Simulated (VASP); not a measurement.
# ZrC (Fm-3m) in VASP: further runs

Aim: see how the results for ZrC move with the level of theory and the settings. Levels: PBE, BLYP+D4. Tasks: single point.

Program: VASP 6.6.1. These are calculated values, not measurements. Logs are shortened: lines on timing, memory, paths and dates and some standing lists are left out, and cuts for length are marked.

## 1. The cell of the first run

The structure is cubic, space group Fm-3m (No. 225). The conventional cell has a = 4.730 Å, b = 4.730 Å, c = 4.730 Å, α = 90.00°, β = 90.00°, γ = 90.00°. Within 3.1 Å of Zr (site symmetry m-3m) lie 6 C at 2.37 Å. C (site symmetry m-3m) has 6 Zr at 2.37 Å within 3.1 Å.

## 2. Single point, PBE

File INCAR:

```
SYSTEM = ZrC
PREC     = Accurate       ! precision mode
ENCUT    = 600            ! plane-wave cutoff, eV
EDIFF    = 1E-6           ! SCF threshold, eV
ISMEAR   = 0              ! smearing method
SIGMA    = 0.015          ! smearing width, eV
LREAL    = .False.        ! projectors in reciprocal space
LASPH    = .True.         ! aspherical terms in the spheres
NELM     = 120            ! most SCF steps
ALGO     = Normal         ! electronic algorithm
ISIF     = 2              ! what is computed and relaxed
LWAVE    = .False.        ! write WAVECAR
LCHARG   = .True.         ! write CHGCAR
GGA      = PE             ! functional
LELF     = .True.         ! ELF
LVHAR    = .True.       
NBANDS   = 15             ! bands
GGA_COMPAT= .False.
```

File KPOINTS:

```
Automatic mesh
0
Gamma
  10 10 10
  0 0 0
```

File POSCAR:

```
ZrC
1.0
    0.0000000000      2.3650000000      2.3650000000
    2.3650000000      0.0000000000      2.3650000000
    2.3650000000      2.3650000000      0.0000000000
Zr C
1 1
Direct
    0.5000000000      0.5000000000      0.5000000000
    0.0000000000      0.0000000000      0.0000000000
```

Potentials or basis: VASP PAW PBE potentials, release 64 (Zr_sv, C).

Command:

```
> cat potpaw_PBE.64/Zr_sv/POTCAR potpaw_PBE.64/C/POTCAR > POTCAR
> mpirun -np 1 vasp_std > vasp.out
```

OUTCAR:

```text
SYSTEM = ZrC
   PREC = Accurate
   ENCUT = 600
   EDIFF = 1E-6
   ISMEAR = 0
   LREAL = .False.
   LASPH = .True.
   NELM = 120
   ISIF = 2
   GGA = PE

 ion  position               nearest neighbor table
   1  0.500  0.500  0.500-   2 2.37   2 2.37   2 2.37   2 2.37   2 2.37   2 2.37
   2  0.000  0.000  0.000-   1 2.37   1 2.37   1 2.37   1 2.37   1 2.37   1 2.37

  LATTYP: Found a face centered cubic cell.
 ALAT       =     4.7300000000

  Lattice vectors:

 A1 = (   0.0000000000,   2.3650000000,   2.3650000000)
 A2 = (   2.3650000000,   0.0000000000,   2.3650000000)
 A3 = (   2.3650000000,   2.3650000000,   0.0000000000)

Analysis of symmetry for initial positions (statically):
=====================================================================
 Subroutine PRICEL returns:
 Original cell was already a primitive cell.

 Routine SETGRP: Setting up the symmetry group for a
 face centered cubic supercell.

 Subroutine GETGRP returns: Found 48 space group operations
 (whereof 48 operations were pure point group operations)
 out of a pool of 48 trial point group operations.

The static configuration has the point symmetry O_h .

Analysis of symmetry for dynamics (positions and initial velocities):
=====================================================================
 Subroutine PRICEL returns:
 Original cell was already a primitive cell.

 Routine SETGRP: Setting up the symmetry group for a
 face centered cubic supercell.

 Subroutine GETGRP returns: Found 48 space group operations
 (whereof 48 operations were pure point group operations)
 out of a pool of 48 trial point group operations.

The dynamic configuration has the point symmetry O_h .

 Subroutine INISYM returns: Found 48 space group operations
 (whereof 48 operations are pure point group operations),
 and found     1 'primitive' translations

----------------------------------------------------------------------------------------

                                     Primitive cell

  volume of cell :      26.4560

  direct lattice vectors                    reciprocal lattice vectors
     0.000000000  2.365000000  2.365000000    -0.211416490  0.211416490  0.211416490
     2.365000000  0.000000000  2.365000000     0.211416490 -0.211416490  0.211416490
     2.365000000  2.365000000  0.000000000     0.211416490  0.211416490 -0.211416490

  length of vectors
     3.344615075  3.344615075  3.344615075     0.366184103  0.366184103  0.366184103

  position of ions in fractional coordinates (direct lattice)
     0.500000000  0.500000000  0.500000000
     0.000000000  0.000000000  0.000000000

  ion indices of the primitive-cell ions
   primitive index   ion index
                 1           1
                 2           2

----------------------------------------------------------------------------------------

 KPOINTS: Automatic mesh

Automatic generation of k-mesh.
 Grid dimensions read from file:
 generate k-points for:   10   10   10

 Generating k-lattice:

  Cartesian coordinates                     Fractional coordinates (reciprocal lattice)
    -0.021141649  0.021141649  0.021141649     0.100000000  0.000000000  0.000000000
     0.021141649 -0.021141649  0.021141649     0.000000000  0.100000000  0.000000000
     0.021141649  0.021141649 -0.021141649     0.000000000  0.000000000  0.100000000

  Length of vectors
     0.036618410  0.036618410  0.036618410

  Shift w.r.t. Gamma in fractional coordinates (k-lattice)
     0.000000000  0.000000000  0.000000000

 Subroutine IBZKPT returns following result:
 ===========================================

 Found     47 irreducible k-points:

 Following reciprocal coordinates:
            Coordinates               Weight
  0.000000  0.000000  0.000000      1.000000
  0.100000  0.000000  0.000000      8.000000
  0.200000  0.000000  0.000000      8.000000
  0.300000  0.000000  0.000000      8.000000
  0.400000  0.000000  0.000000      8.000000
  0.500000  0.000000  0.000000      4.000000
[... 16 lines left out ...]
  0.300000  0.300000  0.000000      6.000000
  0.400000  0.300000  0.000000     24.000000
 [... further k-points ...]
   k-points           NKPTS =     47   k-points in BZ     NKDIM =     47   number of bands    NBANDS=     15
   number of dos      NEDOS =    301   number of ions     NIONS =      2
   total plane-waves  NPLWV =  21952
   dimension x,y,z NGX =    28 NGY =   28 NGZ =   28
   dimension x,y,z NGXF=    56 NGYF=   56 NGZF=   56
   ions per type =               1   1
   NGX,Y,Z   is equivalent  to a cutoff of  13.92, 13.92, 13.92 a.u.
   NGXF,Y,Z  is equivalent  to a cutoff of  27.84, 27.84, 27.84 a.u.
 SYSTEM =  ZrC
   PREC   = accura    normal or accurate (medium, high low for compatibility)
   ISTART =      0    job   : 0-new  1-cont  2-samecut
   ICHARG =      2    charge: 1-file 2-atom 10-const
   ISPIN  =      1    spin polarized calculation?
   LNONCOLLINEAR =      F non collinear calculations
   LSORBIT =      F    spin-orbit coupling
   LASPH  =      T    aspherical Exc in radial PAW
   ENCUT  =  600.0 eV  44.10 Ry    6.64 a.u.   6.68  6.68  6.68*2*pi/ulx,y,z
   NELM   =    120;   NELMIN=  2; NELMDL= -5     # of ELM steps
   EDIFF  = 0.1E-05   stopping-criterion for ELM
   LREAL  =      F    real-space projection
   EDIFFG = 0.1E-04   stopping-criterion for IOM
   NSW    =      0    number of steps for IOM
   IBRION =     -1    ionic relax: 0-MD 1-quasi-New 2-CG
   NFREE  =      0    steps in history (QN), initial steepest desc. (CG)
   ISIF   =      2    stress and relaxation
   ISYM   =      2    0-nonsym 1-usesym 2-fastsym
   POTIM  = 0.5000    time-step for ionic-motion
   TEBEG  =    0.0;   TEEND  =   0.0 temperature during run
   PSTRESS=    0.0 pullay stress
   NELECT =      16.0000    total number of electrons
   NUPDOWN=      -1.0000    fix difference up-down
   EMIN   =  10.00;   EMAX   =-10.00  energy-range for DOS
   EFERMI =   0.00;   METHOD = LEGACY
   ISMEAR =     0;   SIGMA  =   0.01  broadening in eV -4-tet -1-fermi 0-gaus
   EFERMI_NEDOS =   21; number of points for ismear=-14 and -15
   IALGO  =     38    algorithm
   IMIX   =      4    mixing-type and parameters
     AMIX     =   0.40;   BMIX     =  1.00
     AMIX_MAG =   1.60;   BMIX_MAG =  1.00
  volume/ion in A,a.u.               =      13.23        89.27
  Fermi-wavevector in a.u.,A,eV,Ry     =   1.384439  2.616209 26.077880  1.916670
  Thomas-Fermi vector in A             =   2.508943
   LORBIT       =      0    0 simple, 1 ext, 2 COOP (PROOUT), +10 PAW based schemes
   GGA     = PE    functional components
   LHFCALC =     F    Hartree Fock is set to
   AEXX    =    0.0000 exact exchange contribution
   IVDW    =     0    specifies the selected vdW correction
   LEPSILON=     F    determine dielectric tensor
   LRPA    =     F    only Hartree local field effects (RPA)
 non-spin polarized calculation
 Gauss-broadening in eV      SIGMA  =   0.01
  energy-cutoff  :      600.00
  volume of cell :       26.46
 maximum number of plane-waves:       903
   NGX = 13   NGY = 13   NGZ = 13

 number of electron      16.0000000 magnetization

 Free energy of the ion-electron system (eV)
  ---------------------------------------------------
  ext. energy  EPLUGINS =         0.00000000
  ---------------------------------------------------
  free energy    TOTEN  =       -19.45816796 eV

  energy without entropy =      -19.45816796  energy(sigma->0) =      -19.45816796

 E-fermi :   9.3870     XC(G=0): -12.0405

 val. band max:        9.3345525125   @ k =   0.1000   0.0000   0.0000
 cond. band min:       9.4373491437   @ k =   0.5000   0.5000   0.0000
 fundamental gap:      0.1027966313
 Fermi energy:         9.3869820684

 k-point     1 :       0.0000    0.0000    0.0000
  band No.  band energies     occupation
      1     -38.7804      2.00000
      2     -16.5030      2.00000
      3     -16.5030      2.00000
      4     -16.5030      2.00000
      5      -1.8428      2.00000
      6      10.3269      0.00000
      7      10.3269      0.00000
      8      10.3269      0.00000
      9      10.4847      0.00000
     10      10.4847      0.00000
     11      10.4847      0.00000
     12      12.1556      0.00000
     13      12.1556      0.00000
     14      16.4913      0.00000
     15      19.8261      0.00000

 k-point     2 :       0.1000    0.0000    0.0000
  band No.  band energies     occupation
      1     -38.7716      2.00000
      2     -16.5844      2.00000
      3     -16.5102      2.00000
      4     -16.5102      2.00000
      5      -1.6247      2.00000
      6       9.0413      2.00000
      7       9.3346      2.00000
      8       9.3346      2.00000
      9      10.8483      0.00000
     10      10.8483      0.00000
     11      11.2768      0.00000
     12      13.2416      0.00000
     13      13.2416      0.00000
     14      16.9657      0.00000
     15      20.4167      0.00000

 k-point     3 :       0.2000    0.0000    0.0000
  band No.  band energies     occupation
      1     -38.7485      2.00000
      2     -16.7915      2.00000
      3     -16.5290      2.00000
      4     -16.5290      2.00000
      5      -1.0236      2.00000
      6       7.4654      2.00000
      7       8.1667      2.00000
      8       8.1667      2.00000
      9      11.4845      0.00000
     10      11.4845      0.00000
     11      11.8336      0.00000
     12      15.0789      0.00000
     13      15.0789      0.00000
     14      17.9332      0.00000
     15      21.7660      0.00000
[... 343 lines left out ...]
 k-point    23 :       0.3000    0.3000    0.0000
  band No.  band energies     occupation
      1     -38.6997      2.00000
      2     -16.9756      2.00000
      3     -16.6772      2.00000
      4     -16.6772      2.00000
      5      -0.4949      2.00000
      6       6.0801      2.00000
      7       8.4417      2.00000
      8       9.0699      2.00000
      9       9.0699      2.00000
     10      13.1255      0.00000
     11      14.4826      0.00000
     12      14.4826      0.00000
     13      16.3151      0.00000
     14      20.9520      0.00000
     15      23.8375      0.00000

 k-point    24 :       0.4000    0.3000    0.0000
  band No.  band energies     occupation
      1     -38.6812      2.00000
      2     -17.0721      2.00000
      3     -16.7291      2.00000
      4     -16.7047      2.00000
      5      -0.3665      2.00000
      6       6.2359      2.00000
      7       7.7366      2.00000
      8       8.7697      2.00000
      9       9.5956      0.00000
     10      13.8468      0.00000
     11      14.7779      0.00000
     12      14.8930      0.00000
     13      16.9748      0.00000
     14      20.8381      0.00000
     15      22.1691      0.00000

 [... further k-points ...]

------------------------ aborting loop because EDIFF is reached ----------------------------------------

  FORCE on cell =-STRESS in cart. coord.  units (eV):
  Direction    XX          YY          ZZ          XY          YZ          ZX
  --------------------------------------------------------------------------------------
  -------------------------------------------------------------------------------------
  Total       -0.4628992     -0.4628992     -0.4628992      0.0000000      0.0000000     -0.0000000
  in kB      -28.0332576    -28.0332576    -28.0332576      0.0000000      0.0000000     -0.0000000
  external PRESSURE =     -28.0332576 kB  Pullay stress =       0.0000000 kB

 VOLUME and BASIS-vectors are now :
 -----------------------------------------------------------------------------
  energy-cutoff  :      600.00
  volume of cell :       26.46
      direct lattice vectors                 reciprocal lattice vectors
     0.000000000  2.365000000  2.365000000    -0.211416490  0.211416490  0.211416490
     2.365000000  0.000000000  2.365000000     0.211416490 -0.211416490  0.211416490
     2.365000000  2.365000000  0.000000000     0.211416490  0.211416490 -0.211416490

 POSITION                                       TOTAL-FORCE (eV/Angst)
 -----------------------------------------------------------------------------------
      2.36500      2.36500      2.36500         0.000000     -0.000000      0.000000
      0.00000      0.00000      0.00000        -0.000000      0.000000     -0.000000
 -----------------------------------------------------------------------------------
    total drift:                                0.000000      0.000000      0.000000

  FREE ENERGIE OF THE ION-ELECTRON SYSTEM (eV)
  ---------------------------------------------------
  free  energy   TOTEN  =       -19.4581679636 eV

  energy  without entropy=      -19.4581679623  energy(sigma->0) =      -19.45816796
```

Run time: 39 s. Hardware: 1 thread of Intel Xeon 8259CL, shared host; peak memory 0.14 GiB.

Results:

| Property | Result |
| --- | --- |
| Free energy | -19.4582 eV |
| Pressure | -2.8 GPa |
| Band gap on the k mesh | zero (bands 8 and 9 overlap by 1.26 eV) |

Levels at points of the mesh, in eV from the Fermi level:
```tsv
k point	band 5	band 6	band 7	band 8	band 9	band 10	band 11	band 12
(0.00, 0.00, 0.00)	-11.23	0.94	0.94	0.94	1.10	1.10	1.10	2.77
(0.50, 0.00, 0.00)	-8.25	-5.21	-2.86	-2.86	4.41	4.41	5.22	6.46
(0.50, 0.50, 0.00)	-10.06	-2.08	-1.69	0.05	0.05	4.36	5.54	5.54
```

## 3. Single point, BLYP+D4

This run uses another cell than the first one, of 13.10 Å³/atom.

File INCAR:

```
PREC = Accurate ; ENCUT = 600
EDIFF = 1E-6 ; ISMEAR = -1
SIGMA = 0.05 ; LREAL = F
LASPH = T ; NELM = 120
ALGO = Normal ; ISIF = 2
LWAVE = F ; LCHARG = F
GGA = B5 ; ALDAX = 1.0
AGGAX = 1.0 ; AGGAC = 1.0
ALDAC = 0.0 ; IVDW = 13
VDW_S6 = 1.0 ; VDW_S8 = 2.34076671
VDW_A1 = 0.44488865 ; VDW_A2 = 4.0933009
NBANDS = 15 ; GGA_COMPAT = F
```

File KPOINTS:

```
Automatic mesh
0
Gamma
  10 10 10
```

File POSCAR:

```
ZrC
1.0
    0.0000000000      2.3573859049      2.3573859049
    2.3573859049      0.0000000000      2.3573859049
    2.3573859049      2.3573859049      0.0000000000
Zr C
1 1
Direct
    0.5000000000      0.5000000000      0.5000000000
    0.0000000000      0.0000000000      0.0000000000
```

Potentials or basis: VASP PAW PBE potentials, release 64 (Zr_sv, C).

Command:

```
> cat potpaw_PBE.64/Zr_sv/POTCAR potpaw_PBE.64/C/POTCAR > POTCAR
> mpirun -np 1 vasp_std > vasp.out
```

It took 45 s on 1 thread of Intel Xeon 8259CL, shared host; peak memory 0.14 GiB.

Results (log left out):

| Item | Value |
| --- | --- |
| Free energy | -18.6005 eV |
| Pressure | 0.4 GPa |
| Band gap on the k mesh | zero (bands 8 and 9 overlap by 1.22 eV) |
| Dispersion energy per atom | -0.460 eV |

Levels at points of the mesh, in eV from the Fermi level:
| k point | band 5 | band 6 | band 7 | band 8 | band 9 | band 10 | band 11 | band 12 |
| --- | --- | --- | --- | --- | --- | --- | --- | --- |
| (0.00, 0.00, 0.00) | -11.17 | 0.88 | 0.88 | 0.88 | 1.08 | 1.08 | 1.08 | 2.73 |
| (0.50, 0.00, 0.00) | -8.24 | -5.13 | -2.92 | -2.92 | 4.33 | 4.33 | 5.18 | 6.85 |
| (0.50, 0.50, 0.00) | -10.09 | -1.96 | -1.61 | 0.05 | 0.05 | 4.29 | 5.44 | 5.44 |

Caveat: the PAW data sets were made with another functional, which shifts forces and pressure a little.

The gap in the log of VASP goes by the Fermi energy; the results here count the filled bands.